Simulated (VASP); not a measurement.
Write the native input for VASP 6.6.1 that does the following.

| Item | Value |
| --- | --- |
| Task | relaxation of the atoms |
| Functional | PBE |
| Potentials or basis | VASP PAW PBE potentials, release 64 (Li_sv) |
| Cutoff | 520 eV |
| k mesh | 15 × 15 × 1 |
| Occupations | fermi-dirac, width 0.05 eV |
| Spin | no spin polarisation |
| Dipole correction | yes |
| Further INCAR settings | ALGO = Normal; EDIFF = 1e-06; IBRION = 2; EDIFFG = -0.01; NSW = 32 |

The structure of Li lies in POSCAR:

```
Li
1.0
    3.0545772082      0.0000000000      0.0000000000
   -1.5272886041      2.6453414601      0.0000000000
    0.0000000000      0.0000000000     22.5014000000
Li
2
Direct
    0.8333333333      0.1666666667      0.4479091156
    0.1666666667      0.8333333333      0.5520908844
```

These files were run (other wordings do the same):

INCAR

```
SYSTEM = Li
PREC = Accurate
ENCUT = 520
EDIFF = 1E-6
ISMEAR = -1
SIGMA = 0.05
LREAL = .FALSE.
LASPH = .TRUE.
NELM = 60
ALGO = Normal
ISIF = 2
LWAVE = .FALSE.
LCHARG = .FALSE.
LDIPOL = .TRUE.
IDIPOL = 3
DIPOL = 0.5 0.5 0.500
GGA = PE
IBRION = 2
NSW = 32
EDIFFG = -0.01
```

KPOINTS

```
regular mesh
0
G
  15 15 1
  0 0 0
```

Potentials or basis: VASP PAW PBE potentials, release 64 (Li_sv).

Launch:

```bash
$ cat potpaw_PBE.64/Li_sv/POTCAR > POTCAR
$ mpirun -np 1 vasp_std > vasp.out
```

Results of the run:

```
Band gap on the k mesh : zero (bands 3 and 4 overlap by 2.84 eV)
```

Caveat: the relaxation stopped at its first step, so nothing moved.

Run time: 38 s on 1 thread of Intel(R) Xeon(R) Platinum 8259CL CPU @ 2.50GHz (Skylake/Cascade Lake) (shared host), peak memory 0.29 GiB.
